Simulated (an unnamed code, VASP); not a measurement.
**TaN: VASP beside the unnamed code**

File INCAR:

```
ALGO = Normal ; EDIFF = 1E-6
ENCUT = 520 ; GGA = PE
ISIF = 2 ; ISMEAR = 0
LASPH = T ; LCHARG = T
LELF = T ; LREAL = F
LVHAR = T ; LWAVE = F
NBANDS = 15 ; NELM = 100
PREC = Accurate ; SIGMA = 0.15
```

Contents of KPOINTS:

```
k-points
0
Gamma
  18 18 16
```

The input POSCAR:

```
TaN
1.0
    2.9945000000      0.0000000000      0.0000000000
   -1.4972500000      2.5933130716      0.0000000000
    0.0000000000      0.0000000000      2.6660000000
Ta N
1 1
Direct
    0.3333333333      0.6666666667      0.5000000000
    0.0000000000      0.0000000000      0.0000000000
```

Input for the unnamed code:

```yaml
crystal:
  lattice:
    - [2.9945, 0.0, 0.0]
    - [-1.49725, 2.5933130716, 0.0]
    - [0.0, 0.0, 2.666]
  atoms:
    - { symbol: Ta, position: [0.3333333333, 0.6666666667, 0.5] }
    - { symbol: "N", position: [0.0, 0.0, 0.0] }
basis:
  ecutwfc: 520.0
kpoints:
  mp_grid: { grid: [18, 18, 16] }
hamiltonian:
  xc: pbe
scf:
  occupations: { method: gaussian, width: 0.15 }
output:
  forces: true
  stress: true
  eigenvalues: true
  write_density: true
  write_potential: true
  elf: true
  volumetric_format: npy
```

Alike in both runs: task single point; functional PBE; k mesh 18 × 18 × 16; occupations gaussian, width 0.15 eV; no spin polarisation.

```csv
,VASP,unnamed code
version,VASP 6.6.1,unnamed code
potentials or method,"VASP PAW PBE potentials, release 64 (Ta_pv, N)","scalar-relativistic, plane waves, PAW"
plane-wave cutoff (eV),520,520
valence electrons in the cell,16,18
```

The unnamed code gave:

| Property | Result |
| --- | --- |
| gap on the k mesh at the Fermi level (eV) | none |
| pressure (GPa) | 25.8 |
| traceless stress, the component that is largest in VASP (GPa) | 49.62 |

Q: Estimate VASP's values.

A: gap on the k mesh at the Fermi level (eV): none; pressure (GPa): 26.7; traceless stress, the component that is largest in VASP (GPa): 49.85.

A gap of «none» marks a metal or a gap that the smearing closes. VASP's potentials hold 16 valence electrons a cell and the unnamed code's 18, so a difference there can come from the potentials and not from the codes.

Spin-orbit coupling is off throughout.

Time and hardware:

- unnamed code: 14 s of wall time on 1 thread of an Arm Neoverse V1, started by `dft run input.yaml --threads 1 --pin off --max-ram 2048MiB --backend cpu --events-out ev --progress --plain --runs-dir out`.

Each time is that of a single run on a host shared with other jobs, which can slow it. A time includes anything else that the run computed. The unnamed code was a development build. These times show the scale of the cost.
